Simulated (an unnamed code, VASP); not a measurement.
## Pb: VASP beside the unnamed code

INCAR

```
SYSTEM = Pb
  PREC = Accurate
  ENCUT = 520
  EDIFF = 1E-8
  ISMEAR = -1
  SIGMA = 0.08
  LREAL = .False.
  LASPH = .True.
  NELM = 150
  ALGO = Normal
  ISIF = 2
  LWAVE = .False.
  LCHARG = .False.
  MAGMOM = 0 0 0 0 0 0
  LORBIT = 11
  LSORBIT = .True.
  GGA_COMPAT = .False.
  LORBMOM = .True.
  GGA = PE
  LEFG = .True.
  NBANDS = 40
  KPAR = 4
```

Contents of KPOINTS:

```
Automatic mesh
0
Gamma
  14 14 8
  0 0 0
```

File POSCAR:

```
Pb
1.0
    3.4800006906      0.0000000000      0.0000000000
   -1.7400003453      3.0137690032      0.0000000000
    0.0000000000      0.0000000000      5.5900000000
Pb
2
Direct
    0.3333333333      0.6666666667      0.2500000000
    0.6666666667      0.3333333333      0.7500000000
```

Input for the unnamed code:

```yaml
crystal:
  lattice:
    - [3.4800006906, 0.0, 0.0]
    - [-1.7400003453, 3.0137690032, 0.0]
    - [0.0, 0.0, 5.59]
  atoms:
    - { symbol: Pb, position: [0.3333333333, 0.6666666667, 0.25] }
    - { symbol: Pb, position: [0.6666666667, 0.3333333333, 0.75] }
kpoints:
  mp_grid: { grid: [14, 14, 8] }
  band_path:
    path:
      - [0.0, 0.0, 0.0]
      - [0.5, 0.0, 0.0]
      - [0.3333333333, 0.3333333333, 0.0]
      - [0.0, 0.0, 0.0]
      - [0.0, 0.0, 0.5]
      - [0.5, 0.0, 0.5]
      - [0.3333333333, 0.3333333333, 0.5]
      - [0.0, 0.0, 0.5]
      - [0.5, 0.0, 0.5]
    npoints: 5
scf:
  occupations: { method: fermi_dirac, width: 0.08 }
hamiltonian:
  xc: pbe
  pseudopotentials: { kind: paw_fr }
output:
  forces: true
  stress: true
  eigenvalues: true
  efg: { contact_densities: true }
  write_density: true
  write_potential: true
  elf: true
  volumetric_format: npy
magnetization:
  noncollinear: true
  spin_orbit: true
```

Alike in both runs: task electric field gradients; functional PBE; k mesh 14 × 14 × 8; occupations fermi-dirac, width 0.08 eV; non-collinear spin, spin-orbit coupling.

```csv
,VASP,unnamed code
version,VASP 6.6.1,unnamed code
potentials or method,"VASP PAW PBE potentials, release 64 (Pb_d)","PAW with the unnamed code's default frozen-core files, fully relativistic files with spin-orbit coupling"
plane-wave cutoff (eV),520,420
valence electrons in the cell,28,28
```

|  | VASP | unnamed code | unnamed code less VASP |
| --- | --- | --- | --- |
| pressure (GPa) | 4.2 | 4.2 | -0.01 |
| traceless stress, the component that is largest in VASP (GPa) | 0.80 | 0.70 | -0.104 |
| size of Vzz on the site where it differs most (V/Å²) | 32.4 | 30.5 | -1.88 |

Run times:

- unnamed code: 78 s of wall time on 1 thread of an Arm Neoverse V1, started by `dft run input.yaml --threads 1 --pin off --max-ram 2048MiB --backend cpu --events-out ev --progress --plain --runs-dir out`.

Each time is that of a single run on a host shared with other jobs, which can slow it. A time includes anything else that the run computed. The unnamed code was a development build. These times show the scale of the cost.
